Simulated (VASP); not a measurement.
# HoAl3Br (R-3m) in VASP: a series of runs, part 2 of 2

VASP 6.6.1. The steps go on from the part before.

### Step 3. Single point, PBE

This run uses another cell than the first one, of 30.66 Å³/atom.

File INCAR:

```
SYSTEM = HoAl3Br
PREC = Accurate
ENCUT = 500
EDIFF = 1E-6
ISMEAR = 0
SIGMA = 0.1
LREAL = .FALSE.
LASPH = .TRUE.
NELM = 200
ALGO = Normal
ISIF = 2
LWAVE = .FALSE.
LCHARG = .TRUE.
GGA = PE
LELF = .TRUE.
LVHAR = .TRUE.
NBANDS = 20
GGA_COMPAT = .FALSE.
LMAXMIX = 6
```

File KPOINTS:

```
Automatic mesh
0
G
  6 6 6
  0 0 0
```

File POSCAR:

```
HoAl3Br
1.0
    2.9607162277      1.7093703130      5.0485187841
   -2.9607162277      1.7093703130      5.0485187841
    0.0000000000     -3.4187406202      5.0485187861
Ho Al Br
1 3 1
Direct
    0.5000000000      0.5000000000      0.5000000000
    0.0000000000      0.0000000000      0.5000000000
    0.5000000000      0.0000000000      0.0000000000
    0.0000000000      0.5000000000      0.0000000000
    0.0000000000      0.0000000000      0.0000000000
```

Potentials or basis: VASP PAW PBE potentials, release 64 (Ho_3, Al, Br), 4f in core.

On the command line:

```bash
$ cat potpaw_PBE.64/Ho_3/POTCAR potpaw_PBE.64/Al/POTCAR potpaw_PBE.64/Br/POTCAR > POTCAR
$ mpirun -np 1 vasp_std > vasp.out
```

OUTCAR:

```text
SYSTEM = HoAl3Br
   PREC = Accurate
   ENCUT = 500
   EDIFF = 1E-6
   ISMEAR = 0
   LREAL = .FALSE.
   LASPH = .TRUE.
   NELM = 200
   ISIF = 2
   GGA = PE

 ion  position               nearest neighbor table
   1  0.500  0.500  0.500-   2 2.96   2 2.96   3 2.96   3 2.96   4 2.96   4 2.96
   2  0.000  0.000  0.500-   1 2.96   1 2.96   3 2.96   4 2.96   4 2.96   3 2.96   5 3.05   5 3.05

   3  0.500  0.000  0.000-   4 2.96   4 2.96   1 2.96   1 2.96   2 2.96   2 2.96   5 3.05   5 3.05

   4  0.000  0.500  0.000-   3 2.96   3 2.96   2 2.96   1 2.96   1 2.96   2 2.96   5 3.05   5 3.05

   5  0.000  0.000  0.000-   3 3.05   4 3.05   4 3.05   3 3.05   2 3.05   2 3.05

  LATTYP: Found a trigonal (rhomboedric) cell.
 ALAT       =     6.0971574821
 COS(alpha) =     0.5284054919

  Lattice vectors:

 A1 = (   2.9607162277,   1.7093703130,   5.0485187841)
 A2 = (  -2.9607162277,   1.7093703130,   5.0485187841)
 A3 = (   0.0000000000,  -3.4187406202,   5.0485187861)

Analysis of symmetry for initial positions (statically):
=====================================================================
 Subroutine PRICEL returns:
 Original cell was already a primitive cell.

 Routine SETGRP: Setting up the symmetry group for a
 trigonal (rhombohedral) supercell.

 Subroutine GETGRP returns: Found 12 space group operations
 (whereof 12 operations were pure point group operations)
 out of a pool of 12 trial point group operations.

The static configuration has the point symmetry D_3d.

Analysis of symmetry for dynamics (positions and initial velocities):
=====================================================================
 Subroutine PRICEL returns:
 Original cell was already a primitive cell.

 Routine SETGRP: Setting up the symmetry group for a
 trigonal (rhombohedral) supercell.

 Subroutine GETGRP returns: Found 12 space group operations
 (whereof 12 operations were pure point group operations)
 out of a pool of 12 trial point group operations.

The dynamic configuration has the point symmetry D_3d.

 Subroutine INISYM returns: Found 12 space group operations
 (whereof 12 operations are pure point group operations),
 and found     1 'primitive' translations

----------------------------------------------------------------------------------------

                                     Primitive cell

  volume of cell :     153.3021

  direct lattice vectors                    reciprocal lattice vectors
     2.960716228  1.709370313  5.048518784     0.168878056  0.097501791  0.066025967
    -2.960716228  1.709370313  5.048518784    -0.168878056  0.097501791  0.066025967
     0.000000000 -3.418740620  5.048518786     0.000000000 -0.195003582  0.066025967

  length of vectors
     6.097157482  6.097157482  6.097157482     0.205878181  0.205878181  0.205878181

  position of ions in fractional coordinates (direct lattice)
     0.500000000  0.500000000  0.500000000
     0.000000000  0.000000000  0.500000000
     0.500000000  1.000000000  0.000000000
     1.000000000  0.500000000  0.000000000
     0.000000000  0.000000000  0.000000000

  ion indices of the primitive-cell ions
   primitive index   ion index
                 1           1
                 2           2
                 3           3
                 4           4
                 5           5

[... 32 lines left out ...]
  0.166667  0.166667  0.000000      6.000000
  0.333333  0.166667  0.000000     12.000000
[... 16 lines left out ...]
  0.500000  0.500000  0.166667      6.000000
 -0.333333  0.500000  0.166667     12.000000
 [... further k-points ...]
   k-points           NKPTS =     32   k-points in BZ     NKDIM =     32   number of bands    NBANDS=     20
   number of dos      NEDOS =    301   number of ions     NIONS =      5
   total plane-waves  NPLWV = 110592
   dimension x,y,z NGX =    48 NGY =   48 NGZ =   48
   dimension x,y,z NGXF=    96 NGYF=   96 NGZF=   96
   ions per type =               1   3   1
   NGX,Y,Z   is equivalent  to a cutoff of  13.09, 13.09, 13.09 a.u.
   NGXF,Y,Z  is equivalent  to a cutoff of  26.18, 26.18, 26.18 a.u.
 SYSTEM =  HoAl3Br
   PREC   = accura    normal or accurate (medium, high low for compatibility)
   ISTART =      0    job   : 0-new  1-cont  2-samecut
   ICHARG =      2    charge: 1-file 2-atom 10-const
   ISPIN  =      1    spin polarized calculation?
   LNONCOLLINEAR =      F non collinear calculations
   LSORBIT =      F    spin-orbit coupling
   LASPH  =      T    aspherical Exc in radial PAW
   ENCUT  =  500.0 eV  36.75 Ry    6.06 a.u.  11.12 11.12 11.12*2*pi/ulx,y,z
   NELM   =    200;   NELMIN=  2; NELMDL= -5     # of ELM steps
   EDIFF  = 0.1E-05   stopping-criterion for ELM
   LREAL  =      F    real-space projection
   EDIFFG = 0.1E-04   stopping-criterion for IOM
   NSW    =      0    number of steps for IOM
   IBRION =     -1    ionic relax: 0-MD 1-quasi-New 2-CG
   NFREE  =      0    steps in history (QN), initial steepest desc. (CG)
   ISIF   =      2    stress and relaxation
   ISYM   =      2    0-nonsym 1-usesym 2-fastsym
   POTIM  = 0.5000    time-step for ionic-motion
   TEBEG  =    0.0;   TEEND  =   0.0 temperature during run
   PSTRESS=    0.0 pullay stress
   NELECT =      25.0000    total number of electrons
   NUPDOWN=      -1.0000    fix difference up-down
   EMIN   =  10.00;   EMAX   =-10.00  energy-range for DOS
   EFERMI =   0.00;   METHOD = LEGACY
   ISMEAR =     0;   SIGMA  =   0.10  broadening in eV -4-tet -1-fermi 0-gaus
   EFERMI_NEDOS =   21; number of points for ismear=-14 and -15
   IALGO  =     38    algorithm
   IMIX   =      4    mixing-type and parameters
     AMIX     =   0.40;   BMIX     =  1.00
     AMIX_MAG =   1.60;   BMIX_MAG =  1.00
  volume/ion in A,a.u.               =      30.66       206.91
  Fermi-wavevector in a.u.,A,eV,Ry     =   0.894414  1.690198 10.884349  0.799977
  Thomas-Fermi vector in A             =   2.016616
   LORBIT       =      0    0 simple, 1 ext, 2 COOP (PROOUT), +10 PAW based schemes
   GGA     = PE    functional components
   LHFCALC =     F    Hartree Fock is set to
   AEXX    =    0.0000 exact exchange contribution
   IVDW    =     0    specifies the selected vdW correction
   LEPSILON=     F    determine dielectric tensor
   LRPA    =     F    only Hartree local field effects (RPA)
 non-spin polarized calculation
 Gauss-broadening in eV      SIGMA  =   0.10
  energy-cutoff  :      500.00
  volume of cell :      153.30
 maximum number of plane-waves:      3930
 NGX is ok and might be reduce to    48
   NGX = 23   NGY = 23   NGZ = 23

 number of electron      25.0000000 magnetization

 Free energy of the ion-electron system (eV)
  ---------------------------------------------------
  ext. energy  EPLUGINS =         0.00000000
  ---------------------------------------------------
  free energy    TOTEN  =       -16.61775540 eV

  energy without entropy =      -16.60602128  energy(sigma->0) =      -16.61188834

 E-fermi :   2.8613     XC(G=0):  -8.1194

 val. band max:        2.8256912127   @ k =   0.5000   0.3333   0.0000
 cond. band min:       2.8781961912   @ k =  -0.3333  -0.3333   0.1667
 fundamental gap:      0.0525049785
 Fermi energy:         2.8612747314

 k-point     1 :       0.0000    0.0000    0.0000
  band No.  band energies     occupation
      1     -21.8999      2.00000
      2     -21.2476      2.00000
      3     -21.2476      2.00000
      4     -13.1605      2.00000
      5      -3.9225      2.00000
      6      -2.7176      2.00000
[... 541 lines left out ...]
     19       6.6678      0.00000
     20       6.7469      0.00000

 [... further k-points ...]

------------------------ aborting loop because EDIFF is reached ----------------------------------------

  FORCE on cell =-STRESS in cart. coord.  units (eV):
  Direction    XX          YY          ZZ          XY          YZ          ZX
  --------------------------------------------------------------------------------------
  -------------------------------------------------------------------------------------
  Total        0.1016041      0.1016041      0.0423347      0.0000000     -0.0000000     -0.0000000
  in kB        1.0618752      1.0618752      0.4424450      0.0000000     -0.0000000     -0.0000000
  external PRESSURE =       0.8553985 kB  Pullay stress =       0.0000000 kB

 VOLUME and BASIS-vectors are now :
 -----------------------------------------------------------------------------
  energy-cutoff  :      500.00
  volume of cell :      153.30
      direct lattice vectors                 reciprocal lattice vectors
     2.960716228  1.709370313  5.048518784     0.168878056  0.097501791  0.066025967
    -2.960716228  1.709370313  5.048518784    -0.168878056  0.097501791  0.066025967
     0.000000000 -3.418740620  5.048518786     0.000000000 -0.195003582  0.066025967

 POSITION                                       TOTAL-FORCE (eV/Angst)
 -----------------------------------------------------------------------------------
      0.00000      0.00000      7.57278        -0.000000     -0.000000      0.000000
      0.00000     -1.70937      2.52426        -0.000000     -0.000000     -0.000000
      1.48036      0.85469      2.52426        -0.000000     -0.000000     -0.000000
     -1.48036      0.85469      2.52426         0.000000      0.000000     -0.000000
      0.00000      0.00000      0.00000        -0.000000     -0.000000     -0.000000
 -----------------------------------------------------------------------------------
    total drift:                               -0.000000      0.000000     -0.000000

  FREE ENERGIE OF THE ION-ELECTRON SYSTEM (eV)
  ---------------------------------------------------
  free  energy   TOTEN  =       -16.6177553965 eV

  energy  without entropy=      -16.6060212797  energy(sigma->0) =      -16.61188834
```

Run time: 71 s. Hardware: 1 thread of Intel Xeon 6975P-C (Granite Rapids), shared host; peak memory 0.38 GiB.

What came out:

| Property | Result |
| --- | --- |
| Free energy | -16.6178 eV |
| Pressure | 0.1 GPa |
| Band gap on the k mesh | zero (an odd number of electrons rules out a gap without spin polarisation) |

Levels at points of the mesh, in eV from the Fermi level:
| k point | band 9 | band 10 | band 11 | band 12 | band 13 | band 14 | band 15 | band 16 | band 17 | band 18 |
| --- | --- | --- | --- | --- | --- | --- | --- | --- | --- | --- |
| (0.00, 0.00, 0.00) | -2.80 | -2.80 | -1.46 | -0.05 | -0.05 | 0.42 | 1.03 | 1.03 | 2.75 | 2.90 |
| (0.50, 0.00, 0.00) | -2.68 | -2.56 | -1.94 | -0.22 | 0.97 | 1.23 | 1.49 | 1.69 | 2.15 | 2.62 |
| (0.50, 0.50, 0.00) | -2.54 | -2.49 | -1.25 | -0.47 | -0.30 | 1.00 | 1.71 | 1.75 | 2.29 | 3.26 |
| (0.50, 0.50, 0.50) | -2.18 | -1.64 | -1.64 | -0.74 | -0.57 | -0.57 | 1.59 | 1.78 | 1.78 | 2.52 |

Caveat: spin-orbit coupling is left out, which moves the levels of the heavy elements; the 4f electrons are frozen in the core, so they carry no moment and show no levels; the run has no spin polarisation. Spin polarisation is off, so any magnetic state and its effect on volume and gap are missing.

### Step 4. Relaxation of cell and atoms, PBE

File INCAR:

```
  PREC = Accurate
  ENCUT = 500
  EDIFF = 1E-7
  ISMEAR = 0
  SIGMA = 0.1
  LREAL = F
  LASPH = T
  NELM = 200
  ALGO = Normal
  ISIF = 3
  LWAVE = F
  LCHARG = F
  GGA = PE
  IBRION = 2
  NSW = 90
  EDIFFG = -0.04
  GGA_COMPAT = F
  NELMIN = 4
  LMAXMIX = 6
```

File KPOINTS:

```
Automatic mesh
0
Gamma
  6 6 6
```

Edit POSCAR of step 3 so:

```diff
@@ -2,5 +2,5 @@
 1.0
-    2.9607162277      1.7093703130      5.0485187841
-   -2.9607162277      1.7093703130      5.0485187841
-    0.0000000000     -3.4187406202      5.0485187861
+    2.5983608800      1.5001643600      4.3227600000
+   -2.5983608800      1.5001643600      4.3227600000
+    0.0000000000     -3.0003287100      4.3227600000
 Ho Al Br
```

On the command line:

```bash
$ cat potpaw_PBE.64/Ho_3/POTCAR potpaw_PBE.64/Al/POTCAR potpaw_PBE.64/Br/POTCAR > POTCAR
$ mpirun -np 1 vasp_std > vasp.out
```

It took 3.4 min on 1 thread of Intel Xeon 6975P-C (Granite Rapids), shared host; peak memory 0.29 GiB.

The run converged. Its results:

```
Free energy                           : -16.6123 eV
Relaxed volume                        : 30.67 Å³/atom
Relaxed cell                          : a = 6.092 Å, b = 6.092 Å, c = 6.092 Å, α = 58.22°, β = 58.22°, γ = 58.22°
Space group after relaxing (to 0.1 Å) : R-3m (No. 166)
Energy gained by relaxing             : 711.9 meV/atom
Ionic steps                           : 7
Pressure after relaxing               : 0.0 GPa
Band gap on the k mesh                : zero (an odd number of electrons rules out a gap without spin polarisation)
```

Step by step:
```csv
step,energy change (eV),largest force (eV/Å),pressure (GPa),volume (Å³)
1,0.0000,0.0000,30.77,101.10
2,-2.9106,0.0000,-4.50,168.28
3,-3.4410,0.0000,0.68,141.89
4,-3.4412,0.0000,0.40,142.79
5,-3.4836,0.0000,0.26,144.91
6,-3.5536,0.0000,0.02,151.10
7,-3.5595,0.0000,0.00,153.33
```

Final structure:
```
Ho Al Br
1.0
     2.96348    1.71096    5.04012
    -2.96348    1.71096    5.04012
     0.00000   -3.42193    5.04012
Ho Al Br
1 3 1
Direct
  0.50000 0.50000 0.50000
  0.00000 0.00000 0.50000
  0.50000 0.00000 0.00000
  0.00000 0.50000 0.00000
  0.00000 0.00000 0.00000
```

Levels at points of the mesh, in eV from the Fermi level:
```csv
k point,band 9,band 10,band 11,band 12,band 13,band 14,band 15,band 16
"(0.00, 0.00, 0.00)",-2.81,-2.81,-1.46,-0.06,-0.06,0.42,1.03,1.03
"(0.50, 0.00, 0.00)",-2.68,-2.57,-1.94,-0.22,0.96,1.24,1.48,1.69
"(0.50, 0.50, 0.00)",-2.53,-2.49,-1.25,-0.47,-0.30,1.00,1.71,1.74
"(0.50, 0.50, 0.50)",-2.18,-1.64,-1.64,-0.73,-0.58,-0.58,1.58,1.78
```

Caveat: the volume moved by over 15 % at a fixed basis, so the end points are rough; spin-orbit coupling is left out, which moves the levels of the heavy elements; the 4f electrons are frozen in the core, so they carry no moment and show no levels; the run has no spin polarisation.

### Step 5. Single point, PBE

This run uses another cell than the first one, of 30.66 Å³/atom.

File INCAR:

```
ALGO = Normal ; EDIFF = 1E-6
ENCUT = 500 ; GGA = PE
GGA_COMPAT = F ; ISIF = 2
ISMEAR = 0 ; LASPH = T
LCHARG = F ; LMAXMIX = 6
LREAL = F ; LWAVE = F
NBANDS = 20 ; NELM = 200
PREC = Accurate ; SIGMA = 0.1
```

File KPOINTS:

```
k-points
0
Gamma
  12 12 12
```

Edit POSCAR of step 4 so:

```diff
@@ -2,5 +2,5 @@
 1.0
-    2.5983608800      1.5001643600      4.3227600000
-   -2.5983608800      1.5001643600      4.3227600000
-    0.0000000000     -3.0003287100      4.3227600000
+    2.9607162277      1.7093703111      5.0485187848
+   -2.9607162277      1.7093703111      5.0485187848
+    0.0000000000     -3.4187406222      5.0485187848
 Ho Al Br
```

On the command line:

```bash
$ cat potpaw_PBE.64/Ho_3/POTCAR potpaw_PBE.64/Al/POTCAR potpaw_PBE.64/Br/POTCAR > POTCAR
$ mpirun -np 1 vasp_std > vasp.out
```

Run time: 5.9 min. Hardware: 1 thread of Intel Xeon 6975P-C (Granite Rapids), shared host; peak memory 0.76 GiB.

Results (log left out):

* Free energy: -16.6201 eV
* Pressure: 0.1 GPa
* Band gap on the k mesh: zero (an odd number of electrons rules out a gap without spin polarisation)

Stress tensor (GPa, compression positive):
```
 0.13  0.00  0.00
 0.00  0.13  0.00
 0.00  0.00 -0.07
```

Levels at points of the mesh, in eV from the Fermi level:
```
           k point  band 10  band 11  band 12  band 13  band 14  band 15  band 16  band 17
(0.00, 0.00, 0.00)    -2.78    -1.44    -0.04    -0.04     0.44     1.05     1.05     2.76
(0.50, 0.00, 0.00)    -2.54    -1.92    -0.21     0.98     1.25     1.50     1.71     2.17
(0.50, 0.50, 0.00)    -2.47    -1.23    -0.46    -0.28     1.01     1.73     1.76     2.31
(0.50, 0.50, 0.50)    -1.62    -1.62    -0.72    -0.55    -0.55     1.60     1.80     1.80
```

Caveat: spin-orbit coupling is left out, which moves the levels of the heavy elements; the 4f electrons are frozen in the core, so they carry no moment and show no levels; the run has no spin polarisation. Spin polarisation is off, so any magnetic state and its effect on volume and gap are missing.

### Step 6. Overview

```csv
task,cell,k mesh,gap on the mesh (eV),pressure (GPa)
single point,"a = 5.262 Å, angles 59.2°, 5 atoms",6 × 6 × 6,none,30.8
single point,"a = 6.097 Å, angles 58.1°, 5 atoms",6 × 6 × 6,none,0.1
relaxation of cell and atoms,"relaxed from a = 5.262 Å, angles 59.2°, 5 atoms",6 × 6 × 6,none,0.0
single point,"a = 6.097 Å, angles 58.1°, 5 atoms",12 × 12 × 12,none,0.1
```

Alike in all rows: level PBE; potentials or basis VASP PAW PBE potentials, release 64 (Ho_3, Al, Br), 4f in core; no spin polarisation; cutoff (eV) 500; smearing gaussian 0.1 eV.

Caveats: spin-orbit coupling is left out, which moves the levels of the heavy elements; the 4f electrons are frozen in the core, so they carry no moment and show no levels; the run has no spin polarisation; the stress differs along the axes, from 14 to 39 GPa (at least some runs); the volume moved by over 15 % at a fixed basis, so the end points are rough (at least some runs).

Total energies depend on the potentials used, so only differences within one code and one set of settings carry meaning.

The gap in the log of VASP goes by the Fermi energy; the results here count the filled bands.